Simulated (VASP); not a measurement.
Here is a VASP 6.6.1 calculation.

File INCAR:

```
SYSTEM = NbC62
PREC = Accurate
ENCUT = 520
EDIFF = 1E-7
ISMEAR = -1
SIGMA = 0.05
LREAL = Auto
LASPH = .True.
NELM = 200
ALGO = Normal
ISIF = 2
LWAVE = .False.
LCHARG = .False.
ISPIN = 2
MAGMOM = 0 0 0 0 0 0 0.222 0 0 0 0 0 0 0.222 0 0 0 0 0 0 0 0 0 0.222 0 0 0 0 0.222 0 0 0 0 0 0 0 0 0 0 0 0.222 0 0 0.222 0 0 0 0 0 0 0 0 0 0 0 0 0 0.222 0.222 0 0 0 0.222
LORBIT = 11
LMAXMIX = 4
GGA = PS
IBRION = 2
NSW = 100
EDIFFG = -0.03
NELECT = 260.0
ISYM = -1
GGA_COMPAT = .False.
NELMIN = 4
KPAR = 1
```

File KPOINTS:

```
explicit points
1
Reciprocal
  0.25000000   0.25000000   0.25000000 1
```

POSCAR

```
NbC62
1.0
    7.1076060000      0.0000000000      0.0000000000
    0.0000000000      7.1076060000      0.0000000000
    0.0000000000      0.0000000000      7.1076060000
C Nb
62 1
Direct
    0.9960030000      0.0005840000      0.5014960000
    0.9997610000      0.4979950000      0.0004120000
    0.9973840000      0.5015870000      0.5020520000
    0.5031860000      0.0028200000      0.0013400000
    0.5005340000      0.9995990000      0.4965690000
    0.5017070000      0.5020760000      0.9979990000
    0.1257080000      0.1256320000      0.1265220000
    0.1264520000      0.1288760000      0.6271010000
    0.1289950000      0.6226250000      0.1257520000
    0.1290560000      0.6224840000      0.6244810000
    0.6237930000      0.1232700000      0.1290430000
    0.6264330000      0.1245580000      0.6261360000
    0.6280420000      0.6238820000      0.1252880000
    0.6259620000      0.6294980000      0.6252220000
    0.2457360000      0.2546440000      0.0001700000
    0.2532490000      0.2503800000      0.5027260000
    0.2484210000      0.7487580000      0.9981620000
    0.2488790000      0.7492390000      0.5018590000
    0.7504380000      0.2528890000      0.0042170000
    0.7518460000      0.2518560000      0.5015950000
    0.7481680000      0.7509940000      0.9923870000
    0.7453800000      0.7551330000      0.4997300000
    0.3752650000      0.3763390000      0.1267650000
    0.3777890000      0.3781780000      0.6205550000
    0.3723190000      0.8772040000      0.1229450000
    0.3743970000      0.8765850000      0.6283260000
    0.8740180000      0.3762200000      0.1236930000
    0.8727530000      0.3698730000      0.6260120000
    0.8722660000      0.8787740000      0.1255890000
    0.8734510000      0.8753340000      0.6229120000
    0.2507780000      0.9992030000      0.2480540000
    0.2529250000      0.0046600000      0.7503430000
    0.2491470000      0.4994590000      0.2497400000
    0.2553430000      0.5067780000      0.7552650000
    0.7498900000      0.0022520000      0.2506710000
    0.7483500000      0.9945840000      0.7498710000
    0.7502810000      0.4987550000      0.2492780000
    0.7540480000      0.4965250000      0.7476740000
    0.3699940000      0.1240300000      0.3758300000
    0.3767500000      0.1264550000      0.8714990000
    0.3752110000      0.6266010000      0.3796120000
    0.3781450000      0.6263420000      0.8745610000
    0.8724490000      0.1274960000      0.3763670000
    0.8714840000      0.1239720000      0.8760470000
    0.8715550000      0.6223070000      0.3811070000
    0.8758680000      0.6272860000      0.8764720000
    0.0007030000      0.2527450000      0.2492110000
    0.9996770000      0.2458310000      0.7437330000
    0.9960450000      0.7528100000      0.2497660000
    0.9944840000      0.7464540000      0.7520980000
    0.4996000000      0.2482190000      0.2505170000
    0.5044050000      0.2477200000      0.7462120000
    0.4997620000      0.7515790000      0.2452330000
    0.5017750000      0.7533390000      0.7479270000
    0.1269170000      0.3696110000      0.3795390000
    0.1254350000      0.3731330000      0.8665340000
    0.1260360000      0.8750470000      0.3675990000
    0.1272140000      0.8741960000      0.8767480000
    0.6216850000      0.3753650000      0.3736850000
    0.6244900000      0.3830630000      0.8759140000
    0.6229480000      0.8823340000      0.3759390000
    0.6249050000      0.8786400000      0.8761900000
    0.4971470000      0.4996660000      0.5041330000
```

Potentials or basis: VASP PAW PBE potentials, release 64 (C, Nb_sv).

Run with:

```sh
$ cat potpaw_PBE.64/C/POTCAR potpaw_PBE.64/Nb_sv/POTCAR > POTCAR
$ mpirun -np 4 vasp_std > vasp.out
```

What does it give for the net moment?

2.00 μB per cell.

Estimate the site moments.

C -0.00, +0.01, +0.39, +0.02, +0.00, -0.01, +0.03, +0.17, +0.20 (each value once); Nb +0.01 μB.

Forces in eV/Å, atoms in the order of the input:
```
C    0.002 -0.002 -0.004
C    0.005 -0.006  0.010
C   -0.005  0.003 -0.001
C   -0.004  0.007  0.001
C   -0.004 -0.002  0.001
C    0.000 -0.005 -0.001
C    0.009  0.006  0.005
C   -0.001  0.001 -0.003
C    0.002 -0.008  0.008
C    0.001  0.001  0.000
C   -0.003 -0.003 -0.004
C    0.004  0.000  0.004
C    0.005  0.000 -0.001
C    0.006  0.006  0.011
C    0.006  0.009 -0.002
C    0.001  0.004 -0.002
C   -0.004  0.004  0.007
C   -0.005  0.000  0.003
C   -0.005 -0.005  0.004
C   -0.005  0.002 -0.005
C   -0.003 -0.001 -0.008
C   -0.001 -0.003  0.005
C    0.006  0.001 -0.001
C    0.008  0.008 -0.014
C    0.001  0.001  0.001
C   -0.004  0.001  0.001
C   -0.003  0.000 -0.002
C   -0.001 -0.001  0.001
C   -0.012 -0.008  0.010
C   -0.004 -0.001 -0.009
C   -0.001 -0.006  0.002
C   -0.001  0.008 -0.004
C   -0.002  0.005  0.004
C    0.009  0.004 -0.006
C   -0.003  0.004  0.000
C    0.002 -0.003  0.000
C   -0.005  0.002  0.002
C    0.005  0.000  0.003
C    0.000  0.001 -0.001
C    0.005  0.005 -0.004
C    0.009  0.011 -0.004
C    0.000  0.001  0.000
C   -0.002  0.002 -0.002
C   -0.007  0.006 -0.009
C   -0.005 -0.001  0.003
C    0.000 -0.009  0.000
C    0.002  0.004 -0.004
C    0.002 -0.005 -0.001
C   -0.004 -0.009  0.005
C   -0.001 -0.001  0.000
C    0.001 -0.002 -0.005
C    0.008  0.000  0.006
C   -0.007 -0.006  0.004
C    0.002  0.000 -0.003
C   -0.001  0.007  0.003
C    0.003  0.005 -0.007
C   -0.005 -0.011 -0.002
C    0.007 -0.004 -0.008
C   -0.019 -0.003  0.003
C    0.005  0.002  0.003
C    0.001  0.001  0.003
C   -0.007  0.001 -0.007
Nb   0.017 -0.018  0.008
```

Caveat: the cell carries a net charge on a neutralising background, which shifts energy and pressure; the PAW data sets were made with another functional, which shifts forces and pressure a little.

The PBEsol relaxation behind this (63 atoms in its input) took 55 min on 4 MPI ranks of Intel Xeon Platinum 8259CL (Skylake/Cascade Lake). The host was shared with other jobs, which can slow a run.
